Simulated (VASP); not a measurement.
# TaCl2F (P6/mmm) in VASP: single point with PBE

Aim: the single point of TaCl2F with PBE.

All numbers are computed with VASP 6.6.1; they aren't measurements. Logs are shortened: lines on timing, memory, paths and dates and some standing lists are left out, and cuts for length are marked.

**1. The cell of the first run**

Symmetry: P6/mmm, No. 191, hexagonal system. Conventional cell: a = 4.672 Å, b = 4.672 Å, c = 4.120 Å, α = 90.00°, β = 90.00°, γ = 120.00°. Ta (site symmetry 6/mmm) has 2 F at 2.06 Å and 6 Cl at 2.70 Å within 2.7 Å. Within 3.6 Å of Cl (site symmetry -6m2) lie 3 Ta at 2.70 Å and 3 Cl at 2.70 Å and 6 F at 3.39 Å. Within 2.7 Å of F (site symmetry 6/mmm) lie 2 Ta at 2.06 Å.

The cell was generated, and may not be a known phase.

**2. Single point, PBE**

The input, INCAR:

```
ALGO = Normal
EDIFF = 1E-6
ENCUT = 600
GGA = PE
GGA_COMPAT = F
ISIF = 2
ISMEAR = 0
LASPH = T
LCHARG = T
LELF = T
LREAL = F
LVHAR = T
LWAVE = F
NBANDS = 24
NELM = 120
PREC = Accurate
SIGMA = 0.15
```

The input, KPOINTS:

```
k-points
0
Gamma
  4 4 3
```

The input, POSCAR:

```
TaCl2F
1.0
    4.6721886317      0.0000000000      0.0000000000
   -2.3360943158      4.0462340463      0.0000000000
    0.0000000000      0.0000000000      4.1195670836
Ta Cl F
1 2 1
Direct
    0.0000000000      0.0000000000      0.5000000000
    0.3333333333      0.6666666667      0.5000000000
    0.6666666667      0.3333333333      0.5000000000
    0.0000000000      0.0000000000      0.0000000000
```

Potentials or basis: VASP PAW PBE potentials, release 64 (Ta_pv, Cl, F).

Launch:

```sh
$ cat potpaw_PBE.64/Ta_pv/POTCAR potpaw_PBE.64/Cl/POTCAR potpaw_PBE.64/F/POTCAR > POTCAR
$ mpirun -np 1 vasp_std > vasp.out
```

OUTCAR:

```text
EDIFF = 1E-6
   ENCUT = 600
   GGA = PE
   ISIF = 2
   ISMEAR = 0
   LASPH = T
   LREAL = F
   NELM = 120
   PREC = Accurate

 ion  position               nearest neighbor table
   1  0.000  0.000  0.500-   4 2.06   4 2.06   2 2.70   3 2.70   2 2.70   3 2.70   3 2.70   2 2.70

   2  0.333  0.667  0.500-   1 2.70   1 2.70   1 2.70
   3  0.667  0.333  0.500-   1 2.70   1 2.70   1 2.70
   4  0.000  0.000  0.000-   1 2.06   1 2.06

  LATTYP: Found a hexagonal cell.
 ALAT       =     4.6721886317
 C/A-ratio  =     0.8817210537

  Lattice vectors:

 A1 = (   4.6721886317,   0.0000000000,   0.0000000000)
 A2 = (  -2.3360943158,   4.0462340463,   0.0000000000)
 A3 = (   0.0000000000,   0.0000000000,   4.1195670836)

Analysis of symmetry for initial positions (statically):
=====================================================================
 Subroutine PRICEL returns:
 Original cell was already a primitive cell.

 Routine SETGRP: Setting up the symmetry group for a
 hexagonal supercell.

 Subroutine GETGRP returns: Found 24 space group operations
 (whereof 24 operations were pure point group operations)
 out of a pool of 24 trial point group operations.

The static configuration has the point symmetry D_6h.

Analysis of symmetry for dynamics (positions and initial velocities):
=====================================================================
 Subroutine PRICEL returns:
 Original cell was already a primitive cell.

 Routine SETGRP: Setting up the symmetry group for a
 hexagonal supercell.

 Subroutine GETGRP returns: Found 24 space group operations
 (whereof 24 operations were pure point group operations)
 out of a pool of 24 trial point group operations.

The dynamic configuration has the point symmetry D_6h.

 Subroutine INISYM returns: Found 24 space group operations
 (whereof 24 operations are pure point group operations),
 and found     1 'primitive' translations

----------------------------------------------------------------------------------------

                                     Primitive cell

  volume of cell :      77.8795

  direct lattice vectors                    reciprocal lattice vectors
     4.672188632  0.000000000  0.000000000     0.214032454  0.123571695  0.000000000
    -2.336094316  4.046234046  0.000000000     0.000000000  0.247143390  0.000000000
     0.000000000  0.000000000  4.119567084     0.000000000  0.000000000  0.242743953

  length of vectors
     4.672188632  4.672188632  4.119567084     0.247143390  0.247143390  0.242743953

  position of ions in fractional coordinates (direct lattice)
     0.000000000  0.000000000  0.500000000
     0.333333333  0.666666667  0.500000000
     0.666666667  0.333333333  0.500000000
     0.000000000  0.000000000  0.000000000

  ion indices of the primitive-cell ions
   primitive index   ion index
                 1           1
                 2           2
                 3           3
                 4           4

----------------------------------------------------------------------------------------

 KPOINTS: k-points

Automatic generation of k-mesh.
 Grid dimensions read from file:
 generate k-points for:    4    4    3

 Generating k-lattice:

  Cartesian coordinates                     Fractional coordinates (reciprocal lattice)
     0.053508114  0.030892924  0.000000000     0.250000000 -0.000000000  0.000000000
     0.000000000  0.061785848  0.000000000     0.000000000  0.250000000  0.000000000
     0.000000000  0.000000000  0.080914651     0.000000000  0.000000000  0.333333333

  Length of vectors
     0.061785848  0.061785848  0.080914651

  Shift w.r.t. Gamma in fractional coordinates (k-lattice)
     0.000000000  0.000000000  0.000000000

 Subroutine IBZKPT returns following result:
 ===========================================

 Found      8 irreducible k-points:

 Following reciprocal coordinates:
            Coordinates               Weight
  0.000000  0.000000  0.000000      1.000000
  0.250000  0.000000  0.000000      6.000000
  0.500000  0.000000  0.000000      3.000000
  0.250000  0.250000  0.000000      6.000000
  0.000000  0.000000  0.333333      2.000000
  0.250000  0.000000  0.333333     12.000000
  0.500000  0.000000  0.333333      6.000000
  0.250000  0.250000  0.333333     12.000000
   k-points           NKPTS =      8   k-points in BZ     NKDIM =      8   number of bands    NBANDS=     24
   number of dos      NEDOS =    301   number of ions     NIONS =      4
   total plane-waves  NPLWV =  57600
   dimension x,y,z NGX =    40 NGY =   40 NGZ =   36
   dimension x,y,z NGXF=    80 NGYF=   80 NGZF=   72
   ions per type =               1   2   1
   NGX,Y,Z   is equivalent  to a cutoff of  14.23, 14.23, 14.53 a.u.
   NGXF,Y,Z  is equivalent  to a cutoff of  28.47, 28.47, 29.06 a.u.
 SYSTEM =  unknown system
   PREC   = accura    normal or accurate (medium, high low for compatibility)
   ISTART =      0    job   : 0-new  1-cont  2-samecut
   ICHARG =      2    charge: 1-file 2-atom 10-const
   ISPIN  =      1    spin polarized calculation?
   LNONCOLLINEAR =      F non collinear calculations
   LSORBIT =      F    spin-orbit coupling
   LASPH  =      T    aspherical Exc in radial PAW
   ENCUT  =  600.0 eV  44.10 Ry    6.64 a.u.   9.33  9.33  8.23*2*pi/ulx,y,z
   NELM   =    120;   NELMIN=  2; NELMDL= -5     # of ELM steps
   EDIFF  = 0.1E-05   stopping-criterion for ELM
   LREAL  =      F    real-space projection
   EDIFFG = 0.1E-04   stopping-criterion for IOM
   NSW    =      0    number of steps for IOM
   IBRION =     -1    ionic relax: 0-MD 1-quasi-New 2-CG
   NFREE  =      0    steps in history (QN), initial steepest desc. (CG)
   ISIF   =      2    stress and relaxation
   ISYM   =      2    0-nonsym 1-usesym 2-fastsym
   POTIM  = 0.5000    time-step for ionic-motion
   TEBEG  =    0.0;   TEEND  =   0.0 temperature during run
   PSTRESS=    0.0 pullay stress
   NELECT =      32.0000    total number of electrons
   NUPDOWN=      -1.0000    fix difference up-down
   EMIN   =  10.00;   EMAX   =-10.00  energy-range for DOS
   EFERMI =   0.00;   METHOD = LEGACY
   ISMEAR =     0;   SIGMA  =   0.15  broadening in eV -4-tet -1-fermi 0-gaus
   EFERMI_NEDOS =   21; number of points for ismear=-14 and -15
   IALGO  =     38    algorithm
   IMIX   =      4    mixing-type and parameters
     AMIX     =   0.40;   BMIX     =  1.00
     AMIX_MAG =   1.60;   BMIX_MAG =  1.00
  volume/ion in A,a.u.               =      19.47       131.39
  Fermi-wavevector in a.u.,A,eV,Ry     =   1.217075  2.299937 20.153908  1.481270
  Thomas-Fermi vector in A             =   2.352407
   LORBIT       =      0    0 simple, 1 ext, 2 COOP (PROOUT), +10 PAW based schemes
   GGA     = PE    functional components
   LHFCALC =     F    Hartree Fock is set to
   AEXX    =    0.0000 exact exchange contribution
   IVDW    =     0    specifies the selected vdW correction
   LEPSILON=     F    determine dielectric tensor
   LRPA    =     F    only Hartree local field effects (RPA)
 non-spin polarized calculation
 Gauss-broadening in eV      SIGMA  =   0.15
  energy-cutoff  :      600.00
  volume of cell :       77.88
 maximum number of plane-waves:      2620
 NGX is ok and might be reduce to    40
   NGX = 19   NGY = 19   NGZ = 17

 number of electron      32.0000002 magnetization

 Free energy of the ion-electron system (eV)
  ---------------------------------------------------
  ext. energy  EPLUGINS =         0.00000000
  ---------------------------------------------------
  free energy    TOTEN  =       -21.33680415 eV

  energy without entropy =      -21.29290952  energy(sigma->0) =      -21.31485683

 E-fermi :   5.1909     XC(G=0):  -9.4792

 val. band max:        5.1009279118   @ k =   0.5000   0.0000   0.3333
 cond. band min:       5.2183417558   @ k =   0.2500   0.0000   0.3333
 fundamental gap:      0.1174138441
 Fermi energy:         5.1909199726

 k-point     1 :       0.0000    0.0000    0.0000
  band No.  band energies     occupation
      1     -31.5233      2.00000
      2     -31.5233      2.00000
      3     -31.4109      2.00000
      4     -21.6548      2.00000
      5     -14.0226      2.00000
      6     -11.3449      2.00000
[... 16 lines left out ...]
     23      12.6669      0.00000
     24      12.6669      0.00000

 k-point     2 :       0.2500    0.0000    0.0000
  band No.  band energies     occupation
      1     -31.5290      2.00000
      2     -31.5244      2.00000
      3     -31.4107      2.00000
      4     -21.6530      2.00000
      5     -13.6870      2.00000
      6     -11.8280      2.00000
[... 16 lines left out ...]
     23      12.0802      0.00000
     24      12.2288      0.00000

 k-point     3 :       0.5000    0.0000    0.0000
  band No.  band energies     occupation
      1     -31.5347      2.00000
      2     -31.5255      2.00000
      3     -31.4105      2.00000
      4     -21.6512      2.00000
      5     -13.1068      2.00000
      6     -12.4992      2.00000
[... 16 lines left out ...]
     23      11.1332      0.00000
     24      11.2596      0.00000

 k-point     4 :       0.2500    0.2500    0.0000
  band No.  band energies     occupation
      1     -31.5324      2.00000
      2     -31.5278      2.00000
      3     -31.4105      2.00000
      4     -21.6513      2.00000
      5     -13.1679      2.00000
      6     -12.4157      2.00000
[... 16 lines left out ...]
     23      10.9229      0.00000
     24      11.3089      0.00000

 k-point     5 :       0.0000    0.0000    0.3333
  band No.  band energies     occupation
      1     -31.5253      2.00000
      2     -31.5215      2.00000
      3     -31.5215      2.00000
      4     -21.1787      2.00000
      5     -13.9878      2.00000
      6     -11.3162      2.00000
[... 16 lines left out ...]
     23      10.8000      0.00000
     24      12.0027      0.00000

 k-point     6 :       0.2500    0.0000    0.3333
  band No.  band energies     occupation
      1     -31.5272      2.00000
      2     -31.5250      2.00000
      3     -31.5226      2.00000
      4     -21.1775      2.00000
      5     -13.6490      2.00000
      6     -11.7958      2.00000
[... 16 lines left out ...]
     23      11.4635      0.00000
     24      11.8350      0.00000

 k-point     7 :       0.5000    0.0000    0.3333
  band No.  band energies     occupation
      1     -31.5329      2.00000
      2     -31.5247      2.00000
      3     -31.5237      2.00000
      4     -21.1764      2.00000
      5     -13.0638      2.00000
      6     -12.4650      2.00000
[... 16 lines left out ...]
     23      11.4770      0.00000
     24      11.5524      0.00000

 k-point     8 :       0.2500    0.2500    0.3333
  band No.  band energies     occupation
      1     -31.5306      2.00000
      2     -31.5260      2.00000
      3     -31.5247      2.00000
      4     -21.1764      2.00000
      5     -13.1268      2.00000
      6     -12.3788      2.00000
[... 16 lines left out ...]
     23      11.6208      0.00000
     24      12.2100      0.00000

------------------------ aborting loop because EDIFF is reached ----------------------------------------

  FORCE on cell =-STRESS in cart. coord.  units (eV):
  Direction    XX          YY          ZZ          XY          YZ          ZX
  --------------------------------------------------------------------------------------
  -------------------------------------------------------------------------------------
  Total        0.0800855      0.0800855     -0.0537855      0.0000000      0.0000000     -0.0000000
  in kB        1.6475610      1.6475610     -1.1065027      0.0000000      0.0000000     -0.0000000
  external PRESSURE =       0.7295398 kB  Pullay stress =       0.0000000 kB

 VOLUME and BASIS-vectors are now :
 -----------------------------------------------------------------------------
  energy-cutoff  :      600.00
  volume of cell :       77.88
      direct lattice vectors                 reciprocal lattice vectors
     4.672188632  0.000000000  0.000000000     0.214032454  0.123571695  0.000000000
    -2.336094316  4.046234046  0.000000000     0.000000000  0.247143390  0.000000000
     0.000000000  0.000000000  4.119567084     0.000000000  0.000000000  0.242743953

 POSITION                                       TOTAL-FORCE (eV/Angst)
 -----------------------------------------------------------------------------------
      0.00000      0.00000      2.05978         0.000000      0.000000      0.000000
     -0.00000      2.69749      2.05978         0.000000     -0.000000      0.000000
      2.33609      1.34874      2.05978        -0.000000      0.000000      0.000000
      0.00000      0.00000      0.00000         0.000000      0.000000      0.000000
 -----------------------------------------------------------------------------------
    total drift:                                0.000000      0.000000      0.000000

  FREE ENERGIE OF THE ION-ELECTRON SYSTEM (eV)
  ---------------------------------------------------
  free  energy   TOTEN  =       -21.3368041483 eV

  energy  without entropy=      -21.2929095182  energy(sigma->0) =      -21.31485683
```

Wall time 23 s (1 thread of Intel Xeon 8481C, shared host); peak memory 0.24 GiB.

What came out:

| Item | Value |
| --- | --- |
| Free energy | -21.3368 eV |
| Pressure | 0.1 GPa |
| Band gap on the k mesh | zero (bands 16 and 17 overlap by 0.95 eV) |

Caveat: the k points lie up to 0.51 Å⁻¹ apart, too coarse for converged energies and pressures of a metal; spin-orbit coupling is left out, which moves the levels of the heavy elements.

The gap in the log of VASP goes by the Fermi energy; the results here count the filled bands.